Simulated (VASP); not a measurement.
# PbS: single point with PBE

The system is PbS.

```
Pb S
1.0
     0.00000    2.94262    2.94262
     2.94262    0.00000    2.94262
     2.94262    2.94262    0.00000
Pb S
1 1
Direct
  0.00000 0.00000 0.00000
  0.50000 0.50000 0.50000
```

* Program: VASP 6.6.1
* Task: single point
* Functional: PBE
* Potentials or basis: VASP PAW PBE potentials, release 64 (Pb_d, S)
* Cutoff: 500 eV
* k mesh: 6 × 6 × 6
* Occupations: gaussian, width 0.01 eV
* Spin: no spin polarisation
* Dipole correction: no
* Further INCAR settings: ALGO = Normal; EDIFF = 1e-06; NBANDS = 17

| Property | Result |
| --- | --- |
| Pressure | 3.7 GPa |
| Band gap on the k mesh | 0.28 eV |

Levels at points of the mesh, in eV from the valence-band top:
```csv
k point,band 6,band 7,band 8,band 9,band 10,band 11,band 12,band 13,band 14,band 15
"(0.00, 0.00, 0.00)",-13.84,-6.02,-2.32,-2.32,-2.32,5.26,5.26,5.26,6.64,6.64
"(0.50, 0.00, 0.00)",-12.54,-9.02,-1.91,-1.91,0.00,0.28,1.88,1.88,8.66,10.05
"(0.50, 0.50, 0.00)",-12.07,-7.26,-5.43,-3.63,-3.63,3.73,5.63,5.75,5.75,11.16
```

Wall time 15 s on 1 thread of Intel Xeon 8259CL, on a shared host, peak memory 0.17 GiB.

Caveat: the cell stands under pressure; spin-orbit coupling is left out, which moves the levels of the heavy elements. A k mesh can miss the band edges.
